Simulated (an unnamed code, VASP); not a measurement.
One calculation of ZrNb3, two programs

```
Zr Nb
1.0
     4.27552    0.00000    0.00000
     0.00000    4.27552    0.00000
     0.00000    0.00000    4.27552
Zr Nb
1 3
Cartesian
  0.0000 0.0000 0.0000
  0.0000 2.1378 2.1378
  2.1378 0.0000 2.1378
  2.1378 2.1378 0.0000
```

Alike in both runs: task relaxation of cell and atoms; functional PBE; k mesh 12 × 12 × 12; occupations gaussian, width 0.1 eV; no spin polarisation.

```csv
,VASP,unnamed code
version,VASP 6.6.1,unnamed code
potentials or method,"VASP PAW PBE potentials, release 64 (Zr_sv, Nb_sv)","scalar-relativistic, plane waves, PAW"
plane-wave cutoff (eV),600,420
valence electrons in the cell,51,51
```

VASP gave:

```
gap on the k mesh at the Fermi level, each at its own relaxed structure (eV)  : none
relaxed volume (Å³/atom)                                                      : 19.70
relaxed length of the cell vector where the two differ most in proportion (Å) : 4.287
```

Problem. What did the unnamed code give for the same quantities?

Solution. gap on the k mesh at the Fermi level, each at its own relaxed structure (eV): none; relaxed volume (Å³/atom): 19.73; relaxed length of the cell vector where the two differ most in proportion (Å): 4.289.

A gap of «none» marks a metal or a gap that the smearing closes.

How long it took:

|  | VASP | unnamed code |
| --- | --- | --- |
| wall time | not given | 41 s |
| run on | 1 core | 1 thread |
| processor | Intel Xeon 8259CL | Arm Neoverse V2 |
| launch command | `mpirun -np 1 vasp_std > vasp.out` | `dft run input.yaml --threads 1 --pin off --max-ram 2560MiB --backend cpu --events-out ev --progress --plain --runs-dir out` |

Each run was timed once on a shared host, so it is rough. The unnamed code's time covers its whole relaxation, of 4 steps. The unnamed code was a development build. These times show the scale of the cost.
